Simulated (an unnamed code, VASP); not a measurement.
## Two plane-wave programs on Ca3Mg

```
CELL_PARAMETERS angstrom
3.69004 0.00000 0.00000
-1.84502 3.19567 0.00000
0.00000 0.00000 11.62913
ATOMIC_POSITIONS crystal
Ca 0.66667 0.33333 0.00000
Ca 0.00000 0.00000 0.27044
Ca 0.00000 0.00000 0.72956
Mg 0.66667 0.33333 0.50000
```

Alike in both runs: functional LDA; k mesh 12 × 12 × 4; occupations gaussian, width 0.1 eV; no spin polarisation.

The unnamed code relaxed the structure, and its values are those at the end. VASP's run is a single point on that final structure, the one shown.

|  | VASP | unnamed code |
| --- | --- | --- |
| version | VASP 6.6.1 | unnamed code |
| potentials or method | VASP PAW LDA potentials, release 64 (Ca_sv, Mg) | scalar-relativistic, plane waves, PAW |
| plane-wave cutoff (eV) | 520 | 420 |
| valence electrons in the cell | 32 | 40 |

|  | VASP | unnamed code | unnamed code less VASP |
| --- | --- | --- | --- |
| gap on the k mesh at the Fermi level (eV) | none | none | - |
| pressure (GPa) | -0.1 | 0.0 | +0.06 |
| rms of the force components (eV/Å) | 0.007 | 0.000 | -0.0065 |

LDA's correlation is that of Perdew and Zunger in VASP and of Perdew and Wang (1992) in the unnamed code. A gap of «none» marks a metal or a gap that the smearing closes. VASP's potentials hold 32 valence electrons a cell and the unnamed code's 40, so a difference there can come from the potentials and not from the codes.
